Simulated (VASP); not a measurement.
# Sr (Fm-3m) in VASP: single point with r2SCAN

Aim: the single point of Sr with r2SCAN.

All numbers are computed with VASP 6.6.1; they aren't measurements. Logs are shortened: lines on timing, memory, paths and dates and some standing lists are left out, and cuts for length are marked.

## Step 1: The cell of the first run

The structure is cubic, space group Fm-3m (No. 225). The conventional cell has a = 6.099 Å, b = 6.099 Å, c = 6.099 Å, α = 90.00°, β = 90.00°, γ = 90.00°. Sr (site symmetry m-3m) has 12 Sr at 4.31 Å within 5.7 Å.

## Step 2: Single point, r2SCAN

The input, POSCAR:

```
Sr
1.0
    0.0000000000      3.0497483725      3.0497483725
    3.0497483725      0.0000000000      3.0497483725
    3.0497483725      3.0497483725      0.0000000000
Sr
1
Direct
    0.0000000000      0.0000000000      0.0000000000
```

The input, INCAR.step1:

```
ALGO = Normal
EDIFF = 1E-4
ENCUT = 520
GGA = PE
ISMEAR = 0
LASPH = T
LCHARG = F
LREAL = F
LWAVE = T
NBANDS = 11
NELM = 60
PREC = Accurate
SIGMA = 0.1
```

The input, INCAR.step2:

```
ALGO = Normal
EDIFF = 1E-6
ENCUT = 520
ISIF = 2
ISMEAR = 0
ISTART = 1
LASPH = T
LCHARG = F
LMIXTAU = T
LREAL = F
LWAVE = F
METAGGA = R2SCAN
NBANDS = 11
NELM = 60
PREC = Accurate
SIGMA = 0.1
```

The input, KPOINTS:

```
k-points
0
Gamma
  12 12 12
```

Potentials or basis: VASP PAW PBE potentials, release 64 (Sr_sv).

The run is started by

```bash
cat potpaw_PBE.64/Sr_sv/POTCAR > POTCAR
cp INCAR.step1 INCAR
mpirun -np 1 vasp_std > vasp.out
cp INCAR.step2 INCAR
mpirun -np 1 vasp_std > vasp.out
```

OUTCAR:

```text
EDIFF = 1E-6
   ENCUT = 520
   ISIF = 2
   ISMEAR = 0
   ISTART = 1
   LASPH = T
   LREAL = F
   METAGGA = R2SCAN
   NELM = 60
   PREC = Accurate

 ion  position               nearest neighbor table
   1  0.000  0.000  0.000-

  LATTYP: Found a face centered cubic cell.
 ALAT       =     6.0994967450

  Lattice vectors:

 A1 = (   0.0000000000,   3.0497483725,   3.0497483725)
 A2 = (   3.0497483725,   0.0000000000,   3.0497483725)
 A3 = (   3.0497483725,   3.0497483725,   0.0000000000)

Analysis of symmetry for initial positions (statically):
=====================================================================
 Subroutine PRICEL returns:
 Original cell was already a primitive cell.

 Routine SETGRP: Setting up the symmetry group for a
 face centered cubic supercell.

 Subroutine GETGRP returns: Found 48 space group operations
 (whereof 48 operations were pure point group operations)
 out of a pool of 48 trial point group operations.

The static configuration has the point symmetry O_h .

Analysis of symmetry for dynamics (positions and initial velocities):
=====================================================================
 Subroutine PRICEL returns:
 Original cell was already a primitive cell.

 Routine SETGRP: Setting up the symmetry group for a
 face centered cubic supercell.

 Subroutine GETGRP returns: Found 48 space group operations
 (whereof 48 operations were pure point group operations)
 out of a pool of 48 trial point group operations.

The dynamic configuration has the point symmetry O_h .

 Subroutine INISYM returns: Found 48 space group operations
 (whereof 48 operations are pure point group operations),
 and found     1 'primitive' translations

----------------------------------------------------------------------------------------

                                     Primitive cell

  volume of cell :      56.7312

  direct lattice vectors                    reciprocal lattice vectors
     0.000000000  3.049748372  3.049748372    -0.163947952  0.163947952  0.163947952
     3.049748372  0.000000000  3.049748372     0.163947952 -0.163947952  0.163947952
     3.049748372  3.049748372  0.000000000     0.163947952  0.163947952 -0.163947952

  length of vectors
     4.312995510  4.312995510  4.312995510     0.283966183  0.283966183  0.283966183

  position of ions in fractional coordinates (direct lattice)
     0.000000000  0.000000000  0.000000000

  ion indices of the primitive-cell ions
   primitive index   ion index
                 1           1

----------------------------------------------------------------------------------------

 KPOINTS: k-points

Automatic generation of k-mesh.
 Grid dimensions read from file:
 generate k-points for:   12   12   12

 Generating k-lattice:

  Cartesian coordinates                     Fractional coordinates (reciprocal lattice)
    -0.013662329  0.013662329  0.013662329     0.083333333  0.000000000  0.000000000
     0.013662329 -0.013662329  0.013662329     0.000000000  0.083333333  0.000000000
     0.013662329  0.013662329 -0.013662329     0.000000000  0.000000000  0.083333333

  Length of vectors
     0.023663849  0.023663849  0.023663849

  Shift w.r.t. Gamma in fractional coordinates (k-lattice)
     0.000000000  0.000000000  0.000000000

 Subroutine IBZKPT returns following result:
 ===========================================

 Found     72 irreducible k-points:

 Following reciprocal coordinates:
            Coordinates               Weight
  0.000000  0.000000  0.000000      1.000000
  0.083333  0.000000  0.000000      8.000000
  0.166667  0.000000  0.000000      8.000000
  0.250000  0.000000  0.000000      8.000000
  0.333333  0.000000  0.000000      8.000000
  0.416667  0.000000  0.000000      8.000000
[... 16 lines left out ...]
  0.500000  0.166667  0.000000     24.000000
 -0.416667  0.166667  0.000000     24.000000
 [... further k-points ...]
   k-points           NKPTS =     72   k-points in BZ     NKDIM =     72   number of bands    NBANDS=     11
   number of dos      NEDOS =    301   number of ions     NIONS =      1
   total plane-waves  NPLWV =  32768
   dimension x,y,z NGX =    32 NGY =   32 NGZ =   32
   dimension x,y,z NGXF=    64 NGYF=   64 NGZF=   64
   ions per type =               1
   NGX,Y,Z   is equivalent  to a cutoff of  12.33, 12.33, 12.33 a.u.
   NGXF,Y,Z  is equivalent  to a cutoff of  24.67, 24.67, 24.67 a.u.
 SYSTEM =  unknown system
   PREC   = accura    normal or accurate (medium, high low for compatibility)
   ISTART =      1    job   : 0-new  1-cont  2-samecut
   ICHARG =      0    charge: 1-file 2-atom 10-const
   ISPIN  =      1    spin polarized calculation?
   LNONCOLLINEAR =      F non collinear calculations
   LSORBIT =      F    spin-orbit coupling
   LASPH  =      T    aspherical Exc in radial PAW
   ENCUT  =  520.0 eV  38.22 Ry    6.18 a.u.   8.02  8.02  8.02*2*pi/ulx,y,z
   NELM   =     60;   NELMIN=  2; NELMDL=  0     # of ELM steps
   EDIFF  = 0.1E-05   stopping-criterion for ELM
   LREAL  =      F    real-space projection
   EDIFFG = 0.1E-04   stopping-criterion for IOM
   NSW    =      0    number of steps for IOM
   IBRION =     -1    ionic relax: 0-MD 1-quasi-New 2-CG
   NFREE  =      0    steps in history (QN), initial steepest desc. (CG)
   ISIF   =      2    stress and relaxation
   ISYM   =      2    0-nonsym 1-usesym 2-fastsym
   POTIM  = 0.5000    time-step for ionic-motion
   TEBEG  =    0.0;   TEEND  =   0.0 temperature during run
   PSTRESS=    0.0 pullay stress
   NELECT =      10.0000    total number of electrons
   NUPDOWN=      -1.0000    fix difference up-down
   EMIN   =  10.00;   EMAX   =-10.00  energy-range for DOS
   EFERMI =   0.00;   METHOD = LEGACY
   ISMEAR =     0;   SIGMA  =   0.10  broadening in eV -4-tet -1-fermi 0-gaus
   EFERMI_NEDOS =   21; number of points for ismear=-14 and -15
   IALGO  =     38    algorithm
   IMIX   =      4    mixing-type and parameters
     AMIX     =   0.40;   BMIX     =  1.00
     AMIX_MAG =   1.60;   BMIX_MAG =  1.00
  volume/ion in A,a.u.               =      56.73       382.84
  Fermi-wavevector in a.u.,A,eV,Ry     =   0.917912  1.734601 11.463746  0.842562
  Thomas-Fermi vector in A             =   2.042934
   LORBIT       =      0    0 simple, 1 ext, 2 COOP (PROOUT), +10 PAW based schemes
   METAGGA = R2SCAN    functional components
   LHFCALC =     F    Hartree Fock is set to
   AEXX    =    0.0000 exact exchange contribution
   IVDW    =     0    specifies the selected vdW correction
   LEPSILON=     F    determine dielectric tensor
   LRPA    =     F    only Hartree local field effects (RPA)
 non-spin polarized calculation
 Gauss-broadening in eV      SIGMA  =   0.10
  energy-cutoff  :      520.00
  volume of cell :       56.73
 maximum number of plane-waves:      1546
   NGX = 17   NGY = 17   NGZ = 17

 number of electron      10.0000000 magnetization

 Free energy of the ion-electron system (eV)
  ---------------------------------------------------
  ext. energy  EPLUGINS =         0.00000000
  ---------------------------------------------------
  free energy    TOTEN  =       -15.10115941 eV

  energy without entropy =      -15.09215830  energy(sigma->0) =      -15.09665885

 E-fermi :   1.4835     XC(G=0):  -7.6938

 val. band max:        1.4630876467   @ k =  -0.4167   0.2500   0.0000
 cond. band min:       1.4855913838   @ k =   0.5000   0.0833   0.0000
 fundamental gap:      0.0225037371
 Fermi energy:         1.4835324285

 k-point     1 :       0.0000    0.0000    0.0000
  band No.  band energies     occupation
      1     -36.5841      2.00000
      2     -17.8474      2.00000
      3     -17.8474      2.00000
      4     -17.8474      2.00000
      5      -2.2879      2.00000
      6       4.1666      0.00000
      7       4.1666      0.00000
      8       4.1666      0.00000
      9       5.6658      0.00000
     10       5.6658      0.00000
     11       8.9265      0.00000

 k-point     2 :       0.0833    0.0000    0.0000
  band No.  band energies     occupation
      1     -36.5832      2.00000
      2     -17.8600      2.00000
      3     -17.8491      2.00000
      4     -17.8491      2.00000
      5      -2.1735      2.00000
      6       3.9693      0.00000
      7       4.2199      0.00000
      8       4.2199      0.00000
      9       5.5901      0.00000
     10       5.5901      0.00000
     11       9.2317      0.00000

 k-point     3 :       0.1667    0.0000    0.0000
  band No.  band energies     occupation
      1     -36.5808      2.00000
      2     -17.8942      2.00000
      3     -17.8536      2.00000
      4     -17.8536      2.00000
      5      -1.8400      2.00000
      6       3.5010      0.00000
      7       4.3212      0.00000
      8       4.3212      0.00000
      9       5.4816      0.00000
     10       5.4816      0.00000
     11       9.4319      0.00000

 k-point     4 :       0.2500    0.0000    0.0000
  band No.  band energies     occupation
      1     -36.5776      2.00000
      2     -17.9403      2.00000
      3     -17.8598      2.00000
      4     -17.8598      2.00000
      5      -1.3177      2.00000
      6       2.9385      0.00000
      7       4.3068      0.00000
      8       4.3068      0.00000
      9       5.6039      0.00000
     10       5.6039      0.00000
     11       8.6674      0.00000
[... 239 lines left out ...]
 k-point    22 :       0.4167    0.1667    0.0000
  band No.  band energies     occupation
      1     -36.5716      2.00000
      2     -17.9925      2.00000
      3     -17.8895      2.00000
      4     -17.8825      2.00000
      5      -0.0899      2.00000
      6       2.1741      0.00000
      7       3.4663      0.00000
      8       4.4487      0.00000
      9       5.8342      0.00000
     10       6.6488      0.00000
     11       7.9496      0.00000

 k-point    23 :       0.5000    0.1667    0.0000
  band No.  band energies     occupation
      1     -36.5699      2.00000
      2     -18.0119      2.00000
      3     -17.8992      2.00000
      4     -17.8826      2.00000
      5       0.5936      2.00000
      6       1.6527      0.01675
      7       3.3544      0.00000
      8       4.3363      0.00000
      9       6.3625      0.00000
     10       6.7573      0.00000
     11       7.3682      0.00000

 k-point    24 :      -0.4167    0.1667    0.0000
  band No.  band energies     occupation
      1     -36.5697      2.00000
      2     -18.0135      2.00000
      3     -17.9052      2.00000
      4     -17.8789      2.00000
      5       0.7773      2.00000
      6       1.5225      0.58109
      7       3.3076      0.00000
      8       4.2968      0.00000
      9       6.4119      0.00000
     10       6.7138      0.00000
     11       7.3996      0.00000

 [... further k-points ...]

------------------------ aborting loop because EDIFF is reached ----------------------------------------

  FORCE on cell =-STRESS in cart. coord.  units (eV):
  Direction    XX          YY          ZZ          XY          YZ          ZX
  --------------------------------------------------------------------------------------
  -------------------------------------------------------------------------------------
  Total        0.0051412      0.0051412      0.0051412      0.0000000      0.0000000      0.0000000
  in kB        0.1451946      0.1451946      0.1451946      0.0000000      0.0000000      0.0000000
  external PRESSURE =       0.1451946 kB  Pullay stress =       0.0000000 kB

 VOLUME and BASIS-vectors are now :
 -----------------------------------------------------------------------------
  energy-cutoff  :      520.00
  volume of cell :       56.73
      direct lattice vectors                 reciprocal lattice vectors
     0.000000000  3.049748372  3.049748372    -0.163947952  0.163947952  0.163947952
     3.049748372  0.000000000  3.049748372     0.163947952 -0.163947952  0.163947952
     3.049748372  3.049748372  0.000000000     0.163947952  0.163947952 -0.163947952

 POSITION                                       TOTAL-FORCE (eV/Angst)
 -----------------------------------------------------------------------------------
      0.00000      0.00000      0.00000        -0.000000      0.000000      0.000000
 -----------------------------------------------------------------------------------
    total drift:                                0.000000      0.000000      0.000000

  FREE ENERGIE OF THE ION-ELECTRON SYSTEM (eV)
  ---------------------------------------------------
  free  energy   TOTEN  =       -15.1011594093 eV

  energy  without entropy=      -15.0921582987  energy(sigma->0) =      -15.09665885
```

Wall time 2.9 min (1 thread of Intel Xeon Platinum 8488C (Sapphire Rapids), shared host); peak memory 0.2 GiB.

What came out:

```yaml
Free_energy: -15.1012 eV
Pressure: 0.0 GPa
Band_gap_on_the_k_mesh: zero (band 5 reaches 1.62 eV, above the bottom of band 6 at 1.43 eV)
```

Levels at points of the mesh, in eV from the Fermi level:
| k point | band 2 | band 3 | band 4 | band 5 | band 6 | band 7 | band 8 | band 9 |
| --- | --- | --- | --- | --- | --- | --- | --- | --- |
| (0.00, 0.00, 0.00) | -19.33 | -19.33 | -19.33 | -3.77 | 2.68 | 2.68 | 2.68 | 4.18 |
| (0.50, 0.00, 0.00) | -19.51 | -19.36 | -19.36 | -1.03 | -0.06 | 2.49 | 2.49 | 5.23 |
| (0.50, 0.50, 0.00) | -19.50 | -19.40 | -19.40 | -0.55 | 0.53 | 0.99 | 5.23 | 5.54 |

Caveat: the PAW data sets were made with another functional, which shifts forces and pressure a little.
